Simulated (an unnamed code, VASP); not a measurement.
## Two plane-wave programs on Al2TlGa2B5Sb10

```xyz
20
Lattice="2.8556 2.8599 5.7264 -2.8666 -2.8549 5.7295 8.8250 -5.9575 2.8529" Properties=species:S:1:pos:R:3 pbc="T T T"
B     2.7609   -5.6041    8.6008
B     0.2216   -3.0672    8.5559
B     2.8857   -2.8532    5.6673
B     2.8652   -2.8840   11.4017
B     3.0968   -0.2273    8.5388
Al    0.0735   -0.0126   11.4197
Al    5.7105   -2.8813    8.5666
Ga    8.7176   -3.0124    5.7609
Ga    0.2001   -0.2514    5.7432
Sb    4.0940   -4.3483   10.0579
Sb    7.4404   -4.4922    7.4619
Sb    4.1559   -7.1400    7.5343
Sb   -1.2257   -1.6294    7.4358
Sb    1.6618   -1.6093    9.8487
Sb    4.2555   -1.4032    6.9222
Sb    1.5002   -4.3334    7.0381
Sb    4.2653   -4.0194    4.2462
Sb    1.7560    1.1274    7.2942
Sb    1.6640   -1.6877    4.0930
Tl    5.8663   -5.9211    5.6256
```

Alike in both runs: functional PBE; k mesh 3 × 3 × 2; occupations gaussian, width 0.1 eV; no spin polarisation.

The unnamed code relaxed the structure, and its values are those at the end. VASP's run is a single point on that final structure, the one shown.

|  | VASP | unnamed code |
| --- | --- | --- |
| version | VASP 6.6.1 | unnamed code |
| potentials or method | VASP PAW PBE potentials, release 64 (B, Al, Ga_d, Sb, Tl_d) | scalar-relativistic, plane waves, PAW |
| plane-wave cutoff (eV) | 520 | 420 |
| valence electrons in the cell | 110 | 210 |

```csv
,VASP,unnamed code,unnamed code less VASP
gap on the k mesh at the Fermi level (eV),0.08,0.08,-0.006
least direct gap on the mesh (eV),0.08,0.08,-0.006
pressure (GPa),0.2,0.0,-0.15
rms of the force components (eV/Å),0.018,0.011,-0.0067
```

VASP's potentials hold 110 valence electrons a cell and the unnamed code's 210, so a difference there can come from the potentials and not from the codes.

Spin-orbit coupling is off throughout.

Cost of the runs:

- unnamed code: 88 s of wall time on 4 threads of an Arm Neoverse V2, started by `dft run input.yaml --threads 4 --pin off --max-ram 9216MiB --backend cpu --events-out ev --progress --plain --runs-dir out`.

Each time is that of a single run on a shared host, so it is rough. The unnamed code's time covers its whole relaxation, of 4 steps. The unnamed code was a development build.
